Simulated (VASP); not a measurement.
# AlO2 (R3m) in VASP: notebook, part 2 of 3

VASP 6.6.1.

## (3) Relaxation of cell and atoms, PBE

INCAR reads:

```
SYSTEM = AlO2
PREC     = Accurate       ! precision mode
ENCUT    = 600            ! plane-wave cutoff, eV
EDIFF    = 1E-6           ! SCF threshold, eV
ISMEAR   = 0              ! smearing method
SIGMA    = 0.1            ! smearing width, eV
LREAL    = .FALSE.        ! projectors in reciprocal space
LASPH    = .TRUE.         ! aspherical terms in the spheres
NELM     = 80             ! most SCF steps
ALGO     = Normal         ! electronic algorithm
ISIF     = 3              ! what is computed and relaxed
LWAVE    = .FALSE.        ! write WAVECAR
LCHARG   = .FALSE.        ! write CHGCAR
GGA      = PE             ! functional
IBRION   = 2              ! ionic algorithm
NSW      = 90             ! ionic steps
EDIFFG   = -0.04          ! ionic threshold
```

KPOINTS reads:

```
regular mesh
0
G
  6 6 6
  0 0 0
```

POSCAR reads:

```
AlO2
1.0
    2.2762257900      1.3141795700      3.6748121200
   -2.2762257900      1.3141795700      3.6748121200
    0.0000000000     -2.6283591400      3.6748121200
Al O
2 4
Direct
    0.7962158700      0.7962158700      0.7962158700
    0.1973551100      0.1973551100      0.1973551100
    0.4981296400      0.0665282100      0.4981296400
    0.4981296400      0.4981296400      0.0665282100
    0.0665282100      0.4981296400      0.4981296400
    0.9463506800      0.9463506800      0.9463506800
```

Potentials or basis: VASP PAW PBE potentials, release 64 (Al, O).

The run is started by

```sh
$ cat potpaw_PBE.64/Al/POTCAR potpaw_PBE.64/O/POTCAR > POTCAR
$ mpirun -np 1 vasp_std > vasp.out
```

OUTCAR:

```text
SYSTEM = AlO2
   PREC = Accurate
   ENCUT = 600
   EDIFF = 1E-6
   ISMEAR = 0
   LREAL = .FALSE.
   LASPH = .TRUE.
   NELM = 80
   ISIF = 3
   GGA = PE
   IBRION = 2
   NSW = 90
   EDIFFG = -0.04

 ion  position               nearest neighbor table
   1  0.796  0.796  0.796-   6 1.66   4 1.91   5 1.91   3 1.91   2 2.73   2 2.73   2 2.73
   2  0.197  0.197  0.197-   4 2.07   3 2.07   5 2.07   1 2.73   1 2.73   1 2.73
   3  0.498  0.067  0.498-   1 1.91   4 1.96   5 1.96   2 2.07
   4  0.498  0.498  0.067-   1 1.91   3 1.96   5 1.96   2 2.07
   5  0.067  0.498  0.498-   1 1.91   4 1.96   3 1.96   2 2.07
   6  0.946  0.946  0.946-   1 1.66

  LATTYP: Found a trigonal (rhomboedric) cell.
 ALAT       =     4.5180212379
 COS(alpha) =     0.4923502942

  Lattice vectors:

 A1 = (   2.2762257900,   1.3141795700,   3.6748121200)
 A2 = (  -2.2762257900,   1.3141795700,   3.6748121200)
 A3 = (   0.0000000000,  -2.6283591400,   3.6748121200)

Analysis of symmetry for initial positions (statically):
=====================================================================
 Subroutine PRICEL returns:
 Original cell was already a primitive cell.

 Routine SETGRP: Setting up the symmetry group for a
 trigonal (rhombohedral) supercell.

 Subroutine GETGRP returns: Found  6 space group operations
 (whereof  6 operations were pure point group operations)
 out of a pool of 12 trial point group operations.

The static configuration has the point symmetry C_3v.

Analysis of symmetry for dynamics (positions and initial velocities):
=====================================================================
 Subroutine PRICEL returns:
 Original cell was already a primitive cell.

 Routine SETGRP: Setting up the symmetry group for a
 trigonal (rhombohedral) supercell.

 Subroutine GETGRP returns: Found  6 space group operations
 (whereof  6 operations were pure point group operations)
 out of a pool of 12 trial point group operations.

The dynamic configuration has the point symmetry C_3v.

 Subroutine INISYM returns: Found  6 space group operations
 (whereof  6 operations are pure point group operations),
[... 141 lines left out ...]
   NGX = 19   NGY = 19   NGZ = 19

--------------------------------------- Ionic step        1  -------------------------------------------

 number of electron      29.9999996 magnetization

 Free energy of the ion-electron system (eV)
  ---------------------------------------------------
  ext. energy  EPLUGINS =         0.00000000
  ---------------------------------------------------
  free energy    TOTEN  =       -29.07508009 eV

  energy without entropy =      -29.05325646  energy(sigma->0) =      -29.06416828

------------------------ aborting loop because EDIFF is reached ----------------------------------------

  FORCE on cell =-STRESS in cart. coord.  units (eV):
  Direction    XX          YY          ZZ          XY          YZ          ZX
  --------------------------------------------------------------------------------------
  -------------------------------------------------------------------------------------
  Total        7.6278433      7.6278432     -9.8015489      0.0000000      0.0000000      0.0000000
  in kB      185.2916727    185.2916720   -238.0942206      0.0000000      0.0000000      0.0000000
  external PRESSURE =      44.1630414 kB  Pullay stress =       0.0000000 kB
[... 101 lines left out ...]
  FREE ENERGIE OF THE ION-ELECTRON SYSTEM (eV)
  ---------------------------------------------------
  free  energy   TOTEN  =       -32.7367261957 eV

  energy  without entropy=      -32.7098136646  energy(sigma->0) =      -32.72326993

 E-fermi :   1.8794     XC(G=0):  -9.9896

 val. band max:        1.8791155397   @ k =  -0.1667   0.3333   0.1667
 cond. band min:       1.8813700584   @ k =   0.3333   0.1667   0.1667
 fundamental gap:      0.0022545187
 Fermi energy:         1.8793778525

 k-point     1 :       0.0000    0.0000    0.0000
  band No.  band energies     occupation
      1     -15.8124      2.00000
      2     -14.2245      2.00000
      3     -14.2245      2.00000
      4     -14.1510      2.00000
      5      -3.9628      2.00000
      6      -1.2411      2.00000
[... 517 lines left out ...]
     18      11.5567      0.00000
     19      12.3043      0.00000

 [... further k-points ...]

[... ionic steps 4 to 22 ...]

--------------------------------------- Ionic step       23  -------------------------------------------

 number of electron      29.9999987 magnetization

------------------------ aborting loop because EDIFF is reached ----------------------------------------
[... 75 lines left out ...]
--------------------------------------- Ionic step       25  -------------------------------------------

 number of electron      29.9999986 magnetization

 Free energy of the ion-electron system (eV)
  ---------------------------------------------------
  ext. energy  EPLUGINS =         0.00000000
  ---------------------------------------------------
  free energy    TOTEN  =       -38.52718736 eV

  energy without entropy =      -38.46594615  energy(sigma->0) =      -38.49656676

 E-fermi :   2.1573     XC(G=0): -10.1536

 val. band max:        2.1392977257   @ k =   0.5000   0.3333  -0.0000
 cond. band min:       2.1670886499   @ k =  -0.3333   0.5000   0.3333
 fundamental gap:      0.0277909242
 Fermi energy:         2.1573021331

 k-point     1 :       0.0000    0.0000    0.0000
  band No.  band energies     occupation
      1     -15.6795      2.00000
      2     -14.0159      2.00000
      3     -13.9411      2.00000
      4     -13.9411      2.00000
      5      -3.7703      2.00000
      6      -1.0839      2.00000
[... 552 lines left out ...]
  FREE ENERGIE OF THE ION-ELECTRON SYSTEM (eV)
  ---------------------------------------------------
  free  energy   TOTEN  =       -38.5271873594 eV

  energy  without entropy=      -38.4659461526  energy(sigma->0) =      -38.49656676

 reached required accuracy - stopping structural energy minimisation
```

CONTCAR:

```text
AlO2
   1.00000000000000
     2.8325848503657842    1.6353936214060358    2.4009013038959761
    -2.8325848503657842    1.6353936214060358    2.4009013038959761
    -0.0000000000000000   -3.2707872428120717    2.4009013038959761
  Al              O
     2     4
Direct
     0.7541016767535611    0.7541016767535611    0.7541016767535611
     0.2457263941421818    0.2457263941421818    0.2457263941421818
     0.5006876611912221    0.0016323523762758    0.5006876612014952
     0.5006876612014952    0.5006876612014952    0.0016323523660024
     0.0016323523762758    0.5006876611912221    0.5006876612014952
     0.9998734043352652    0.9998734043352652    0.9998734043352652

  0.00000000E+00  0.00000000E+00  0.00000000E+00
  0.00000000E+00  0.00000000E+00  0.00000000E+00
  0.00000000E+00  0.00000000E+00  0.00000000E+00
  0.00000000E+00  0.00000000E+00  0.00000000E+00
  0.00000000E+00  0.00000000E+00  0.00000000E+00
  0.00000000E+00  0.00000000E+00  0.00000000E+00
```

Wall time 15 min (1 thread of Intel Xeon Platinum 8488C (Sapphire Rapids), shared host); peak memory 0.23 GiB.

Results:

| Property | Result |
| --- | --- |
| Free energy | -38.5272 eV |
| Relaxed volume | 11.12 Å³/atom |
| Relaxed cell | a = 4.057 Å, b = 4.057 Å, c = 4.057 Å, α = 88.55°, β = 88.55°, γ = 88.55° |
| Space group after relaxing (to 0.05 Å) | R-3m (No. 166) |
| Energy gained by relaxing | 1575.4 meV/atom |
| Ionic steps | 25 |
| Pressure after relaxing | 0.0 GPa |
| Largest force after relaxing | 0.038 eV/Å |
| Band gap on the k mesh | zero (band 15 reaches 2.47 eV, above the bottom of band 16 at 1.97 eV) |

Forces in eV/Å, atoms in the order of the input:
```
Al   0.000  0.000 -0.012
Al   0.000  0.000  0.009
O    0.018 -0.010 -0.011
O    0.000  0.021 -0.011
O   -0.018 -0.010 -0.011
O    0.000  0.000  0.038
```

Stress tensor (GPa, compression positive):
```
 0.11  0.00  0.00
 0.00  0.11  0.00
 0.00  0.00 -0.08
```

Step by step:
| step | energy change (eV) | largest force (eV/Å) | pressure (GPa) | volume (Å³) |
| --- | --- | --- | --- | --- |
| 1 | 0.0000 | 5.2654 | 4.42 | 65.96 |
| 2 | -3.3592 | 4.4342 | 3.79 | 68.44 |
| 3 | -3.6616 | 5.2804 | 8.93 | 69.08 |
| 4 | -5.3422 | 4.2232 | 5.51 | 71.45 |
| 5 | -7.3724 | 7.1401 | -1.70 | 76.39 |
| 6 | -7.8088 | 1.8149 | -11.97 | 78.51 |
| 7 | -7.8332 | 2.5995 | -9.93 | 78.05 |
| 8 | -8.1181 | 2.2639 | -4.31 | 74.93 |
| 9 | -8.2176 | 2.0349 | 2.13 | 72.03 |
| 10 | -8.3897 | 1.7796 | 0.72 | 71.61 |
| 11 | -8.8830 | 1.6522 | -2.42 | 70.35 |
| 12 | -8.6372 | 7.3922 | 3.67 | 67.87 |
| 13 | -9.0552 | 1.5323 | -2.94 | 69.79 |
| 14 | -9.1998 | 1.6059 | -2.12 | 68.83 |
| 15 | -9.2025 | 1.5936 | -2.56 | 69.02 |
| 16 | -9.3218 | 2.8929 | 0.59 | 66.89 |
| 17 | -9.3330 | 2.3326 | -0.39 | 67.34 |
| 18 | -9.4016 | 1.4681 | 2.05 | 66.02 |
| 19 | -9.4402 | 0.5234 | 0.71 | 66.47 |
| 20 | -9.4403 | 0.4734 | 0.75 | 66.45 |
| 21 | -9.4510 | 0.1016 | -0.29 | 66.87 |
| 22 | -9.4517 | 0.0861 | -0.10 | 66.79 |
| 23 | -9.4519 | 0.0522 | 0.02 | 66.74 |
| 24 | -9.4519 | 0.0494 | 0.03 | 66.74 |
| 25 | -9.4521 | 0.0379 | 0.05 | 66.73 |

Final structure:
```
CELL_PARAMETERS angstrom
2.83258 1.63539 2.40090
-2.83258 1.63539 2.40090
0.00000 -3.27079 2.40090
ATOMIC_POSITIONS crystal
Al 0.75410 0.75410 0.75410
Al 0.24573 0.24573 0.24573
O 0.50069 0.00163 0.50069
O 0.50069 0.50069 0.00163
O 0.00163 0.50069 0.50069
O 0.99987 0.99987 0.99987
```

(Part 2 of 3 ends here.)
